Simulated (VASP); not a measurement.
# Cu2NiO3 in VASP: notebook

The runs below take Cu2NiO3 through single point, with PBE.

Program: VASP 6.6.1. These are calculated values, not measurements. Logs are shortened: lines on timing, memory, paths and dates and some standing lists are left out, and cuts for length are marked.

### 1 The cell of the first run

The typed cell holds 6 atoms: a = 5.264 Å, b = 5.264 Å, c = 2.696 Å, α = 90.00°, β = 90.00°, γ = 120.00°.

The cell was generated, and may not be a known phase.

### 2 Single point, PBE, collinear spin, ferromagnetic start

Input file INCAR:

```
SYSTEM = Cu2NiO3
PREC     = Accurate       ! precision mode
ENCUT    = 600            ! plane-wave cutoff, eV
EDIFF    = 1E-6           ! SCF threshold, eV
ISMEAR   = 0              ! smearing method
SIGMA    = 0.1            ! smearing width, eV
LREAL    = .FALSE.        ! projectors in reciprocal space
LASPH    = .TRUE.         ! aspherical terms in the spheres
NELM     = 200            ! most SCF steps
ALGO     = Normal         ! electronic algorithm
ISIF     = 2              ! what is computed and relaxed
LWAVE    = .FALSE.        ! write WAVECAR
LCHARG   = .FALSE.        ! write CHGCAR
ISPIN    = 2              ! spin polarisation
MAGMOM   = 1 1 2 0 0 0    ! initial moments
LORBIT   = 11             ! projections on sites
LMAXMIX  = 4              ! l up to which the mixer works
GGA      = PE             ! functional
NBANDS   = 38             ! bands
GGA_COMPAT= .FALSE.
```

Input file KPOINTS:

```
Automatic mesh
0
G
  6 6 4
  0 0 0
```

Input file POSCAR:

```
Cu2NiO3
1.0
    5.2638493473      0.0000000000      0.0000000000
   -2.6319246736      4.5586272564      0.0000000000
    0.0000000000      0.0000000000      2.6955535574
Cu Ni O
2 1 3
Direct
    0.6666666667      0.3333333333      0.5005937233
    0.3333333333      0.6666666667      0.4994062767
    0.0000000000      0.0000000000      0.5000000000
    0.5000000000      0.0000000000      0.0000000000
    0.0000000000      0.5000000000      0.0000000000
    0.5000000000      0.5000000000      0.0000000000
```

Potentials or basis: VASP PAW PBE potentials, release 64 (Cu, Ni, O).

Started as:

```bash
cat potpaw_PBE.64/Cu/POTCAR potpaw_PBE.64/Ni/POTCAR potpaw_PBE.64/O/POTCAR > POTCAR
mpirun -np 1 vasp_std > vasp.out
```

OUTCAR:

```text
SYSTEM = Cu2NiO3
   PREC = Accurate
   ENCUT = 600
   EDIFF = 1E-6
   ISMEAR = 0
   LREAL = .FALSE.
   LASPH = .TRUE.
   NELM = 200
   ISIF = 2
   ISPIN = 2
   LORBIT = 11
   GGA = PE

 ion  position               nearest neighbor table
   1  0.667  0.333  0.501-   4 2.03   5 2.03   6 2.03   4 2.03   5 2.03   6 2.03
   2  0.333  0.667  0.499-   4 2.03   5 2.03   6 2.03   4 2.03   5 2.03   6 2.03
   3  0.000  0.000  0.500-
   4  0.500  0.000  0.000-   1 2.03   2 2.03   1 2.03   2 2.03
   5  0.000  0.500  0.000-   1 2.03   2 2.03   1 2.03   2 2.03
   6  0.500  0.500  0.000-   1 2.03   2 2.03   1 2.03   2 2.03

  LATTYP: Found a hexagonal cell.
 ALAT       =     5.2638493473
 C/A-ratio  =     0.5120878999

  Lattice vectors:

 A1 = (   5.2638493473,   0.0000000000,   0.0000000000)
 A2 = (  -2.6319246736,   4.5586272564,   0.0000000000)
 A3 = (   0.0000000000,   0.0000000000,   2.6955535574)

Analysis of symmetry for initial positions (statically):
=====================================================================
 Subroutine PRICEL returns:
 Original cell was already a primitive cell.

 Routine SETGRP: Setting up the symmetry group for a
 hexagonal supercell.

 Subroutine GETGRP returns: Found 12 space group operations
 (whereof 12 operations were pure point group operations)
 out of a pool of 24 trial point group operations.

The static configuration has the point symmetry D_3d.

Analysis of symmetry for dynamics (positions and initial velocities):
=====================================================================
 Subroutine PRICEL returns:
 Original cell was already a primitive cell.

 Routine SETGRP: Setting up the symmetry group for a
 hexagonal supercell.

 Subroutine GETGRP returns: Found 12 space group operations
 (whereof 12 operations were pure point group operations)
 out of a pool of 24 trial point group operations.

The dynamic configuration has the point symmetry D_3d.

Analysis of structural, dynamic, and magnetic symmetry:
=====================================================================
 Subroutine PRICEL returns:
 Original cell was already a primitive cell.

 Routine SETGRP: Setting up the symmetry group for a
 hexagonal supercell.

 Subroutine GETGRP returns: Found 12 space group operations
 (whereof 12 operations were pure point group operations)
 out of a pool of 24 trial point group operations.

The overall configuration has the point symmetry D_3d.

 Subroutine INISYM returns: Found 12 space group operations
 (whereof 12 operations are pure point group operations),
 and found     1 'primitive' translations

----------------------------------------------------------------------------------------

                                     Primitive cell

  volume of cell :      64.6823

  direct lattice vectors                    reciprocal lattice vectors
     5.263849347  0.000000000  0.000000000     0.189975042  0.109682142  0.000000000
    -2.631924674  4.558627256  0.000000000     0.000000000  0.219364283  0.000000000
     0.000000000  0.000000000  2.695553557     0.000000000  0.000000000  0.370981314

  length of vectors
     5.263849347  5.263849347  2.695553557     0.219364283  0.219364283  0.370981314

  position of ions in fractional coordinates (direct lattice)
     0.666666667  0.333333333  0.500593723
     0.333333333  0.666666667  0.499406277
     0.000000000  0.000000000  0.500000000
     0.500000000  0.000000000  0.000000000
     0.000000000  0.500000000  0.000000000
     0.500000000  0.500000000  0.000000000

  ion indices of the primitive-cell ions
   primitive index   ion index
                 1           1
                 2           2
                 3           3
                 4           4
                 5           5
                 6           6

----------------------------------------------------------------------------------------

 KPOINTS: Automatic mesh

Automatic generation of k-mesh.
 Grid dimensions read from file:
 generate k-points for:    6    6    4

 Generating k-lattice:

  Cartesian coordinates                     Fractional coordinates (reciprocal lattice)
     0.031662507  0.018280357  0.000000000     0.166666667  0.000000000  0.000000000
     0.000000000  0.036560714  0.000000000     0.000000000  0.166666667  0.000000000
     0.000000000  0.000000000  0.092745328     0.000000000  0.000000000  0.250000000

  Length of vectors
     0.036560714  0.036560714  0.092745328

  Shift w.r.t. Gamma in fractional coordinates (k-lattice)
     0.000000000  0.000000000  0.000000000

 Subroutine IBZKPT returns following result:
 ===========================================

 Found     24 irreducible k-points:

 Following reciprocal coordinates:
            Coordinates               Weight
  0.000000  0.000000  0.000000      1.000000
  0.166667  0.000000  0.000000      6.000000
  0.333333  0.000000  0.000000      6.000000
  0.500000  0.000000  0.000000      3.000000
  0.166667  0.166667  0.000000      6.000000
  0.333333  0.166667  0.000000     12.000000
[... 16 lines left out ...]
  0.333333  0.166667  0.500000     12.000000
  0.333333  0.333333  0.500000      2.000000
   k-points           NKPTS =     24   k-points in BZ     NKDIM =     24   number of bands    NBANDS=     38
   number of dos      NEDOS =    301   number of ions     NIONS =      6
   total plane-waves  NPLWV =  42336
   dimension x,y,z NGX =    42 NGY =   42 NGZ =   24
   dimension x,y,z NGXF=    84 NGYF=   84 NGZF=   48
   ions per type =               2   1   3
   NGX,Y,Z   is equivalent  to a cutoff of  13.26, 13.26, 14.80 a.u.
   NGXF,Y,Z  is equivalent  to a cutoff of  26.53, 26.53, 29.60 a.u.
 SYSTEM =  Cu2NiO3
   PREC   = accura    normal or accurate (medium, high low for compatibility)
   ISTART =      0    job   : 0-new  1-cont  2-samecut
   ICHARG =      2    charge: 1-file 2-atom 10-const
   ISPIN  =      2    spin polarized calculation?
   LNONCOLLINEAR =      F non collinear calculations
   LSORBIT =      F    spin-orbit coupling
   LASPH  =      T    aspherical Exc in radial PAW
   ENCUT  =  600.0 eV  44.10 Ry    6.64 a.u.  10.51 10.51  5.38*2*pi/ulx,y,z
   NELM   =    200;   NELMIN=  2; NELMDL= -5     # of ELM steps
   EDIFF  = 0.1E-05   stopping-criterion for ELM
   LREAL  =      F    real-space projection
   EDIFFG = 0.1E-04   stopping-criterion for IOM
   NSW    =      0    number of steps for IOM
   IBRION =     -1    ionic relax: 0-MD 1-quasi-New 2-CG
   NFREE  =      0    steps in history (QN), initial steepest desc. (CG)
   ISIF   =      2    stress and relaxation
   ISYM   =      2    0-nonsym 1-usesym 2-fastsym
   POTIM  = 0.5000    time-step for ionic-motion
   TEBEG  =    0.0;   TEEND  =   0.0 temperature during run
   PSTRESS=    0.0 pullay stress
   NELECT =      50.0000    total number of electrons
   NUPDOWN=      -1.0000    fix difference up-down
   EMIN   =  10.00;   EMAX   =-10.00  energy-range for DOS
   EFERMI =   0.00;   METHOD = LEGACY
   ISMEAR =     0;   SIGMA  =   0.10  broadening in eV -4-tet -1-fermi 0-gaus
   EFERMI_NEDOS =   21; number of points for ismear=-14 and -15
   IALGO  =     38    algorithm
   IMIX   =      4    mixing-type and parameters
     AMIX     =   0.40;   BMIX     =  1.00
     AMIX_MAG =   1.60;   BMIX_MAG =  1.00
  volume/ion in A,a.u.               =      10.78        72.75
  Fermi-wavevector in a.u.,A,eV,Ry     =   1.502460  2.839238 30.713613  2.257387
  Thomas-Fermi vector in A             =   2.613698
   LORBIT       =     11    0 simple, 1 ext, 2 COOP (PROOUT), +10 PAW based schemes
   GGA     = PE    functional components
   LHFCALC =     F    Hartree Fock is set to
   AEXX    =    0.0000 exact exchange contribution
   IVDW    =     0    specifies the selected vdW correction
   LEPSILON=     F    determine dielectric tensor
   LRPA    =     F    only Hartree local field effects (RPA)
 spin polarized calculation
 Gauss-broadening in eV      SIGMA  =   0.10
  energy-cutoff  :      600.00
  volume of cell :       64.68
 maximum number of plane-waves:      2177
   NGX = 21   NGY = 21   NGZ = 11

 number of electron      50.0000027 magnetization       2.6297991

 Free energy of the ion-electron system (eV)
  ---------------------------------------------------
  ext. energy  EPLUGINS =         0.00000000
  ---------------------------------------------------
  free energy    TOTEN  =       -26.62715922 eV

  energy without entropy =      -26.58563823  energy(sigma->0) =      -26.60639872

 E-fermi :   4.8956     XC(G=0): -11.6503

 val. band max:        4.8925584622   @ k =   0.3333   0.1667   0.2500
 cond. band min:       4.8964067497   @ k =   0.3333   0.0000   0.0000
 fundamental gap:      0.0038482875
 Fermi energy:         4.8956266290

 spin component 1

 k-point     1 :       0.0000    0.0000    0.0000
  band No.  band energies     occupation
      1     -14.4690      1.00000
      2     -13.0350      1.00000
      3     -13.0350      1.00000
      4      -3.1105      1.00000
      5      -0.3372      1.00000
      6      -0.3372      1.00000
[... 29 lines left out ...]
     36      22.5591      0.00000
     37      22.5591      0.00000

 k-point     2 :       0.1667    0.0000    0.0000
  band No.  band energies     occupation
      1     -14.3968      1.00000
      2     -13.1388      1.00000
      3     -13.0374      1.00000
      4      -2.8880      1.00000
      5      -0.5301      1.00000
      6      -0.2000      1.00000
[... 872 lines left out ...]
 k-point    24 :       0.3333    0.3333    0.5000
  band No.  band energies     occupation
      1     -13.0095      1.00000
      2     -13.0095      1.00000
      3     -12.5430      1.00000
      4      -1.5867      1.00000
      5      -1.5867      1.00000
      6      -0.8640      1.00000
[... 29 lines left out ...]
     36      18.8785      0.00000
     37      19.4702      0.00000
 Fermi energy:         4.8956266290

 spin component 2

 k-point     1 :       0.0000    0.0000    0.0000
  band No.  band energies     occupation
      1     -14.0667      1.00000
      2     -12.5783      1.00000
      3     -12.5783      1.00000
      4      -2.8200      1.00000
      5      -0.0755      1.00000
      6      -0.0755      1.00000
[... 29 lines left out ...]
     36      22.6108      0.00000
     37      22.6108      0.00000

 k-point     2 :       0.1667    0.0000    0.0000
  band No.  band energies     occupation
      1     -13.9921      1.00000
      2     -12.6870      1.00000
      3     -12.5809      1.00000
      4      -2.5914      1.00000
      5      -0.2872      1.00000
      6       0.0675      1.00000
[... 872 lines left out ...]
 k-point    24 :       0.3333    0.3333    0.5000
  band No.  band energies     occupation
      1     -12.5486      1.00000
      2     -12.5486      1.00000
      3     -12.0647      1.00000
      4      -1.3052      1.00000
      5      -1.3052      1.00000
      6      -0.5367      1.00000
[... 29 lines left out ...]
     36      18.9069      0.00000
     37      19.6157      0.00000
 [bands above 37 left out]

------------------------ aborting loop because EDIFF is reached ----------------------------------------

  FORCE on cell =-STRESS in cart. coord.  units (eV):
  Direction    XX          YY          ZZ          XY          YZ          ZX
  --------------------------------------------------------------------------------------
  -------------------------------------------------------------------------------------
  Total        0.0488047      0.0488047      0.1719624      0.0000000     -0.0000000      0.0000000
  in kB        1.2088887      1.2088887      4.2595004      0.0000000     -0.0000000      0.0000000
  external PRESSURE =       2.2257593 kB  Pullay stress =       0.0000000 kB

 VOLUME and BASIS-vectors are now :
 -----------------------------------------------------------------------------
  energy-cutoff  :      600.00
  volume of cell :       64.68
      direct lattice vectors                 reciprocal lattice vectors
     5.263849347  0.000000000  0.000000000     0.189975042  0.109682142  0.000000000
    -2.631924674  4.558627256  0.000000000     0.000000000  0.219364283  0.000000000
     0.000000000  0.000000000  2.695553557     0.000000000  0.000000000  0.370981314

 POSITION                                       TOTAL-FORCE (eV/Angst)
 -----------------------------------------------------------------------------------
      2.63192      1.51954      1.34938        -0.000000      0.000000     -0.013455
     -0.00000      3.03908      1.34618         0.000000     -0.000000      0.013455
      0.00000      0.00000      1.34778        -0.000000      0.000000      0.000000
      2.63192      0.00000      0.00000         0.000000      0.000000      0.000000
     -1.31596      2.27931      0.00000        -0.000000      0.000000      0.000000
      1.31596      2.27931      0.00000         0.000000      0.000000      0.000000
 -----------------------------------------------------------------------------------
    total drift:                                0.000000      0.000000     -0.000000

  FREE ENERGIE OF THE ION-ELECTRON SYSTEM (eV)
  ---------------------------------------------------
  free  energy   TOTEN  =       -26.6271592191 eV

  energy  without entropy=      -26.5856382304  energy(sigma->0) =      -26.60639872

 total charge

# of ion       s       p       d       tot
------------------------------------------
    1        0.350   0.415   9.078   9.842
    2        0.350   0.415   9.078   9.842
    3        0.225   0.115   8.354   8.695
    4        1.590   3.311   0.000   4.901
    5        1.590   3.311   0.000   4.901
    6        1.590   3.311   0.000   4.901
--------------------------------------------------
tot          5.694  10.878  26.510  43.082

 magnetization (x)

# of ion       s       p       d       tot
------------------------------------------
    1       -0.006   0.008   0.369   0.370
    2       -0.006   0.008   0.369   0.370
    3       -0.011  -0.010   1.091   1.070
    4        0.004   0.251   0.000   0.255
    5        0.004   0.251   0.000   0.255
    6        0.004   0.251   0.000   0.255
--------------------------------------------------
tot         -0.010   0.757   1.828   2.575
```

Wall time 5.7 min (1 thread of Oxide Virtual Turin-like, shared host); peak memory 0.26 GiB.

What came out:

| Quantity | Value |
| --- | --- |
| Free energy | -26.6272 eV |
| Pressure | 0.2 GPa |
| Largest force | 0.013 eV/Å |
| Net moment | 2.63 μB per cell |
| Site moments | Cu +0.37; Ni +1.07; O +0.26 μB |
| Valence electrons inside the program's atomic spheres | Cu 9.84; Ni 8.70; O 4.90 |

Forces in eV/Å, atoms in the order of the input:
```
Cu   0.000  0.000 -0.013
Cu   0.000  0.000  0.013
Ni   0.000  0.000  0.000
O    0.000  0.000  0.000
O    0.000  0.000  0.000
O    0.000  0.000  0.000
```

Stress tensor (GPa, compression positive):
```
0.12 0.00 0.00
0.00 0.12 0.00
0.00 0.00 0.43
```

Levels at points of the mesh, in eV from the Fermi level:
Spin up:
| k point | band 24 | band 25 | band 26 | band 27 | band 28 | band 29 |
| --- | --- | --- | --- | --- | --- | --- |
| (0.00, 0.00, 0.00) | -0.86 | -0.33 | -0.33 | 0.42 | 0.42 | 5.97 |
| (0.50, 0.00, 0.00) | -0.82 | -0.55 | -0.28 | 0.42 | 1.33 | 3.79 |
| (0.00, 0.00, 0.50) | -0.89 | -0.89 | 0.84 | 0.84 | 3.67 | 4.90 |
| (0.50, 0.00, 0.50) | -0.93 | -0.88 | -0.53 | 0.83 | 4.16 | 4.82 |
Spin down:
| k point | band 22 | band 23 | band 24 | band 25 | band 26 | band 27 |
| --- | --- | --- | --- | --- | --- | --- |
| (0.00, 0.00, 0.00) | -0.25 | -0.04 | -0.04 | 0.13 | 0.13 | 0.99 |
| (0.50, 0.00, 0.00) | -0.25 | -0.04 | 0.05 | 0.15 | 0.26 | 0.99 |
| (0.00, 0.00, 0.50) | -0.23 | 0.06 | 0.06 | 0.25 | 1.46 | 1.46 |
| (0.50, 0.00, 0.50) | -0.25 | -0.24 | -0.17 | 0.04 | 0.29 | 1.46 |

Caveat: the k points lie up to 0.58 Å⁻¹ apart; semilocal functionals often make such compounds metallic where correlation or magnetic order opens a gap, which also shifts bond lengths.

### 3 Single point, PBE, collinear spin, ferromagnetic start

This run uses another cell than the first one, of 10.75 Å³/atom.

Input file INCAR:

```
SYSTEM = Cu2NiO3
PREC = Accurate
ENCUT = 600
EDIFF = 1E-6
ISMEAR = 0
SIGMA = 0.1
LREAL = .False.
LASPH = .True.
NELM = 200
ALGO = Normal
ISIF = 2
LWAVE = .False.
LCHARG = .False.
ISPIN = 2
MAGMOM = 0.42 0.42 1.2 0.29 0.29 0.29
LORBIT = 11
LMAXMIX = 4
GGA = PE
NBANDS = 38
GGA_COMPAT = .False.
```

Input file KPOINTS:

```
regular mesh
0
Gamma
  6 6 6
  0 0 0
```

Input file POSCAR:

```
Cu2NiO3
1.0
    5.2527992416      0.0000000000      0.0000000000
   -2.6263996208      4.5490575842      0.0000000000
    0.0000000000      0.0000000000      2.6989261689
Cu Ni O
2 1 3
Direct
    0.6666666667      0.3333333333      0.5000000000
    0.3333333333      0.6666666667      0.5000000000
    0.0000000000      0.0000000000      0.5000000000
    0.5000000000      0.0000000000      0.0000000000
    0.0000000000      0.5000000000      0.0000000000
    0.5000000000      0.5000000000      0.0000000000
```

Potentials or basis: VASP PAW PBE potentials, release 64 (Cu, Ni, O).

Started as:

```bash
cat potpaw_PBE.64/Cu/POTCAR potpaw_PBE.64/Ni/POTCAR potpaw_PBE.64/O/POTCAR > POTCAR
mpirun -np 1 vasp_std > vasp.out
```

It took 6.3 min on 1 thread of Oxide Virtual Turin-like, shared host; peak memory 0.28 GiB.

It converged, with:

```yaml
Free_energy: -26.6859 eV
Pressure: 0.0 GPa
Net_moment: 1.49 μB per cell
Site_moments: Cu +0.09; Ni +1.07; O +0.08 μB
Valence_electrons_inside_the_program's_atomic_spheres: Cu 9.85; Ni 8.70; O 4.90
```

Stress tensor (GPa, compression positive):
```
-0.14  0.00  0.00
 0.00 -0.14  0.00
 0.00  0.00  0.31
```

Levels at points of the mesh, in eV from the Fermi level:
Spin up:
| k point | band 22 | band 23 | band 24 | band 25 | band 26 | band 27 | band 28 | band 29 | band 30 | band 31 |
| --- | --- | --- | --- | --- | --- | --- | --- | --- | --- | --- |
| (0.00, 0.00, 0.00) | -0.87 | -0.87 | -0.85 | -0.16 | -0.16 | 0.60 | 0.60 | 6.04 | 7.27 | 7.27 |
| (0.50, 0.00, 0.00) | -1.07 | -0.87 | -0.68 | -0.40 | -0.11 | 0.60 | 1.40 | 3.85 | 5.99 | 8.60 |
| (0.00, 0.00, 0.50) | -0.88 | -0.88 | -0.81 | -0.81 | 1.08 | 1.08 | 3.64 | 4.90 | 6.28 | 6.28 |
| (0.50, 0.00, 0.50) | -1.32 | -0.99 | -0.98 | -0.73 | -0.31 | 1.08 | 4.15 | 4.82 | 7.46 | 7.73 |
Spin down:
| k point | band 22 | band 23 | band 24 | band 25 | band 26 | band 27 |
| --- | --- | --- | --- | --- | --- | --- |
| (0.00, 0.00, 0.00) | -0.18 | -0.11 | -0.11 | -0.04 | -0.04 | 0.79 |
| (0.50, 0.00, 0.00) | -0.22 | -0.11 | -0.03 | 0.06 | 0.13 | 0.79 |
| (0.00, 0.00, 0.50) | -0.30 | 0.07 | 0.07 | 0.37 | 1.20 | 1.20 |
| (0.50, 0.00, 0.50) | -0.27 | -0.22 | -0.21 | -0.19 | 0.40 | 1.19 |

Caveat: the k points lie up to 0.39 Å⁻¹ apart; semilocal functionals often make such compounds metallic where correlation or magnetic order opens a gap, which also shifts bond lengths. With open d or f shells a metallic result of PBE can be an artefact of self-interaction; +U or a hybrid may open a gap.
